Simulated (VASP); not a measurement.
Input of a VASP 6.6.1 run:

INCAR

```
GGA = CA ; ISMEAR = 0
SIGMA = 0.03 ; LWAVE = False
LCHARG = False ; ISIF = 0
PREC = Accurate ; LASPH = True
LREAL = Auto ; ALGO = Normal
EDIFF = 1E-6 ; NELM = 120
GGA_COMPAT = False ; ENCUT = 380
EFERMI = MIDGAP ; ROPT = -0.00025
```

KPOINTS

```
k-points
0
Gamma
  1 1 1
```

POSCAR

```
Cu
1.0
    9.0000000000      0.0000000000      0.0000000000
    0.0000000000      9.0000000000      0.0000000000
    0.0000000000      0.0000000000     12.0000000000
Cu
2
Direct
    0.5014444400      0.5023333300      0.4103458300
    0.5014444400      0.5023333300      0.5994875000
```

Potentials or basis: VASP PAW LDA potentials, release 64 (Cu).

The run is started by

```console
$ cat potpaw_LDA.64/Cu/POTCAR > POTCAR
$ mpirun -np 1 vasp_gam > vasp.out
```

(1) What does it give for the largest force?

(2) Estimate the gap between the frontier levels.

Results:

(1) 0.943 eV/Å.

(2) 1.56 eV.

Caveat: the cell differs from its parent crystal (last atom moved by 0.05 Å along z).

The LDA single point behind this (2 atoms in its input) took 41 s (wall time) on one MPI rank of Intel Xeon Platinum 8175M (Skylake/Cascade Lake). The host was shared with other jobs.
